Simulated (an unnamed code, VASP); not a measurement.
# AgB2 in VASP and in the unnamed code

```xyz
3
Lattice="-1.5367 1.5367 2.9445 1.5367 -1.5367 2.9445 1.5367 1.5367 -2.9445" Properties=species:S:1:pos:R:3 pbc="T T T"
Ag    0.0000    0.0000    5.2672
B     0.0000    1.5367    0.8986
B     1.5367    0.0000    0.8986
```

Alike in both runs: task relaxation of cell and atoms; functional PBE; k mesh 8 × 8 × 8; occupations gaussian, width 0.1 eV; no spin polarisation.

|  | VASP | unnamed code |
| --- | --- | --- |
| version | VASP 6.6.1 | unnamed code |
| potentials or method | VASP PAW PBE potentials, release 64 (Ag, B) | scalar-relativistic, plane waves, PAW |
| plane-wave cutoff (eV) | 600 | 420 |
| valence electrons in the cell | 17 | 25 |

The unnamed code gave:

- gap on the k mesh at the Fermi level, each at its own relaxed structure (eV): none
- relaxed volume (Å³/atom): 10.32
- relaxed length of the cell vector where the two differ most in proportion (Å): 4.412

Question: Which values does VASP return?

Answer: gap on the k mesh at the Fermi level, each at its own relaxed structure (eV): none; relaxed volume (Å³/atom): 10.31; relaxed length of the cell vector where the two differ most in proportion (Å): 4.408.

A gap of «none» marks a metal or a gap that the smearing closes. VASP's potentials hold 17 valence electrons a cell and the unnamed code's 25, so a difference there can come from the potentials and not from the codes.

How long it took:

- unnamed code: 23 s of wall time on 1 thread of an Intel Xeon 6975P-C (Granite Rapids), started by `dft run input.yaml --threads 1 --pin off --max-ram 2560MiB --backend cpu --events-out ev --progress --plain --runs-dir out`.

Each time is that of a single run on a shared host, so it is rough. The unnamed code's time covers its whole relaxation, of 15 steps. The unnamed code was a development build. These times show the scale of the cost.
